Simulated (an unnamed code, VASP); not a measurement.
Pb: VASP beside the unnamed code

The input POSCAR:

```
Pb
1.0
    0.0000000000      2.4750200000      2.4750200000
    2.4750200000      0.0000000000      2.4750200000
    2.4750200000      2.4750200000      0.0000000000
Pb
1
Direct
    0.0000000000      0.0000000000      0.0000000000
```

The input INCAR.step1:

```
SYSTEM = Pb
ALGO     = Normal         ! electronic algorithm
EDIFF    = 1E-5           ! SCF threshold, eV
ENCUT    = 520            ! plane-wave cutoff, eV
GGA      = PE             ! functional
ISIF     = 2              ! what is computed and relaxed
ISMEAR   = -1             ! smearing method
LASPH    = .TRUE.         ! aspherical terms in the spheres
LCHARG   = .FALSE.        ! write CHGCAR
LREAL    = .FALSE.        ! projectors in reciprocal space
LWAVE    = .TRUE.         ! write WAVECAR
NBANDS   = 13             ! bands
NELM     = 100            ! most SCF steps
PREC     = Accurate       ! precision mode
SIGMA    = 0.15           ! smearing width, eV
```

File INCAR.step2:

```
SYSTEM = Pb
AEXX     = 0.1            ! exact-exchange fraction
ALGO     = Normal         ! electronic algorithm
EDIFF    = 1E-6           ! SCF threshold, eV
ENCUT    = 520            ! plane-wave cutoff, eV
ISIF     = 2              ! what is computed and relaxed
ISMEAR   = -1             ! smearing method
ISTART   = 1            
LASPH    = .TRUE.         ! aspherical terms in the spheres
LCHARG   = .FALSE.        ! write CHGCAR
LHFCALC  = .TRUE.         ! exact exchange
LMIXTAU  = .TRUE.       
LREAL    = .FALSE.        ! projectors in reciprocal space
LWAVE    = .FALSE.        ! write WAVECAR
METAGGA  = R2SCAN         ! meta-GGA
NBANDS   = 13             ! bands
NELM     = 100            ! most SCF steps
PREC     = Accurate       ! precision mode
PRECFOCK = Normal       
SIGMA    = 0.15           ! smearing width, eV
```

KPOINTS

```
k-points
0
G
  7 7 7
  0 0 0
```

File input.yaml:

```yaml
crystal:
  lattice:
    - [0.0, 2.47502, 2.47502]
    - [2.47502, 0.0, 2.47502]
    - [2.47502, 2.47502, 0.0]
  atoms:
    - { symbol: Pb, position: [0.0, 0.0, 0.0] }
hamiltonian:
  xc: r2scanh
  pseudopotentials: { kind: paw, partial_waves: polarizable }
kpoints:
  mp_grid: { grid: [7, 7, 7] }
scf:
  occupations: { method: fermi_dirac, width: 0.15 }
  eigensolver: { kind: davidson }
output:
  forces: true
  stress: true
  eigenvalues: true
```

Alike in both runs: task single point; functional r2SCANh; k mesh 7 × 7 × 7; occupations fermi-dirac, width 0.15 eV; no spin polarisation.

|  | VASP | unnamed code |
| --- | --- | --- |
| version | VASP 6.6.1 | unnamed code |
| potentials or method | VASP PAW PBE potentials, release 64 (Pb_d) | unnamed-code PAW polarizable |
| plane-wave cutoff (eV) | 520 | 500 |
| valence electrons in the cell | 14 | 14 |

```csv
,VASP,unnamed code,unnamed code less VASP
gap on the k mesh at the Fermi level (eV),none,none,-
pressure (GPa),1.4,1.5,+0.04
```

VASP's potentials were made for PBE, not for r2SCANh. A gap of «none» marks a metal or a gap that the smearing closes.

Spin-orbit coupling is off throughout.

Time and hardware:

- unnamed code: 38 s of wall time on 1 thread of an Arm Neoverse V1, started by `dft run input.yaml --threads 1 --pin off --max-ram 2560MiB --backend cpu --events-out ev --progress --plain --runs-dir out`.

Each time is that of a single run on a shared host, so it is rough. A run may also have computed things that aren't shown. The unnamed code was a development build.
